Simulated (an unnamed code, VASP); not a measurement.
## AlFe3: VASP beside the unnamed code

Contents of INCAR:

```
  PREC = Accurate
  ENCUT = 520
  EDIFF = 1E-6
  ISMEAR = -1
  SIGMA = 0.05
  LREAL = F
  LASPH = T
  NELM = 150
  ALGO = Normal
  ISIF = 2
  LWAVE = F
  LCHARG = F
  ISPIN = 2
  MAGMOM = 3 3 3 0
  LORBIT = 11
  LMAXMIX = 4
  GGA = PS
  NBANDS = 26
```

File KPOINTS:

```
Automatic mesh
0
Gamma
  8 8 8
```

File POSCAR:

```
AlFe3
1.0
    0.0000000000      2.9251352188      2.9251352188
    2.9251352188      0.0000000000      2.9251352188
    2.9251352188      2.9251352188      0.0000000000
Fe Al
3 1
Direct
    0.7500000000      0.7500000000      0.7500000000
    0.2500000000      0.2500000000      0.2500000000
    0.5000000000      0.5000000000      0.5000000000
    0.0000000000      0.0000000000      0.0000000000
```

input.yaml

```yaml
crystal:
  lattice:
    - [0.0, 2.9251352188, 2.9251352188]
    - [2.9251352188, 0.0, 2.9251352188]
    - [2.9251352188, 2.9251352188, 0.0]
  atoms:
    - { symbol: Fe, position: [0.75, 0.75, 0.75], spin: 3.0 }
    - { symbol: Fe, position: [0.25, 0.25, 0.25], spin: 3.0 }
    - { symbol: Fe, position: [0.5, 0.5, 0.5], spin: 3.0 }
    - { symbol: Al, position: [0.0, 0.0, 0.0] }
hamiltonian:
  xc: pbesol
  pseudopotentials: { kind: paw }
magnetization:
  spin_polarized: true
kpoints:
  mp_grid: { grid: [8, 8, 8] }
scf:
  occupations: { method: fermi_dirac, width: 0.05 }
output:
  forces: true
  stress: true
  eigenvalues: true
```

Alike in both runs: task single point; functional PBEsol; k mesh 8 × 8 × 8; occupations fermi-dirac, width 0.05 eV; collinear spin.

|  | VASP | unnamed code |
| --- | --- | --- |
| version | VASP 6.6.1 | unnamed code |
| potentials or method | VASP PAW PBE potentials, release 64 (Fe, Al) | unnamed-code PAW |
| plane-wave cutoff (eV) | 520 | 420 |
| valence electrons in the cell | 27 | 51 |

The unnamed code gave:

```
gap on the k mesh at the Fermi level (eV)                     : none
pressure (GPa)                                                : -15.0
net moment per atom (μB)                                      : 1.55
size of the moment on the site where the two differ most (μB) : 2.44
```

Task: Estimate VASP's values.

Result: gap on the k mesh at the Fermi level (eV): none; pressure (GPa): -14.7; net moment per atom (μB): 1.56; size of the moment on the site where the two differ most (μB): 2.40.

VASP's potentials were made for PBE, not for PBEsol. Site moments also hang on the region over which each program counts them. A gap of «none» marks a metal or a gap that the smearing closes. VASP's potentials hold 27 valence electrons a cell and the unnamed code's 51, so a difference there can come from the potentials and not from the codes.

How long it took:

|  | VASP | unnamed code |
| --- | --- | --- |
| wall time | not given | 4.2 s |
| run on | 1 core | 2 threads |
| processor | Intel Xeon 6975P-C (Granite Rapids) | AMD EPYC 7R13 (Zen 3) |
| launch command | `mpirun -np 1 vasp_std > vasp.out` | `dft run input.yaml --threads 2 --pin off --max-ram 5632MiB --backend cpu --events-out ev --progress --plain --runs-dir out` |

Each run was timed once on a host shared with other jobs, which can slow it. A time includes anything else that the run computed. The unnamed code was a development build.
